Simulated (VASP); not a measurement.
Input of a VASP 6.6.1 run:

File INCAR:

```
PREC = Accurate ; ENCUT = 520
EDIFF = 1E-6 ; ISMEAR = -1
SIGMA = 0.05 ; LREAL = F
LASPH = T ; NELM = 150
ALGO = Normal ; ISIF = 2
LWAVE = F ; LCHARG = F
ISPIN = 2 ; MAGMOM = 0 2 0 0
LORBIT = 11 ; LMAXMIX = 4
GGA = PS ; IVDW = 12
NBANDS = 30
```

File KPOINTS:

```
regular mesh
0
Gamma
  10 10 10
```

POSCAR

```
VWC2
1.0
    1.5170411163      0.8758640969      4.9338931930
   -1.5170411163      0.8758640969      4.9338931930
    0.0000000000     -1.7517281937      4.9338931930
W V C
1 1 2
Direct
    0.0000000000      0.0000000000      0.0000000000
    0.5000000000      0.5000000000      0.5000000000
    0.2464940000      0.2464940000      0.2464940000
    0.7535060000      0.7535060000      0.7535060000
```

Potentials or basis: VASP PAW PBE potentials, release 64 (W_sv, V_sv, C).

Run with:

```bash
$ cat potpaw_PBE.64/W_sv/POTCAR potpaw_PBE.64/V_sv/POTCAR potpaw_PBE.64/C/POTCAR > POTCAR
$ mpirun -np 1 vasp_std > vasp.out
```

Task: What does it give for the dispersion energy per atom?

Result: -0.421 eV.

Task: What does it give for the net moment?

Result: 0.00 μB per cell.

Task: Estimate the largest force.

Result: 0.090 eV/Å.

Task: Estimate the pressure.

Result: -16.8 GPa.

Stress tensor (GPa, compression positive):
```
-16.71   0.00   0.00
  0.00 -16.71   0.00
  0.00   0.00 -17.10
```

Caveat: three body term missing; the cell stands under tension; the moments typed at the start vanished in this run; the PAW data sets were made with another functional, which shifts forces and pressure a little.

The PBEsol+D3(BJ) single point behind this (4 atoms in its input) took 13 min on one MPI rank of Intel Xeon 8481C. The host was shared, so the time is rough.
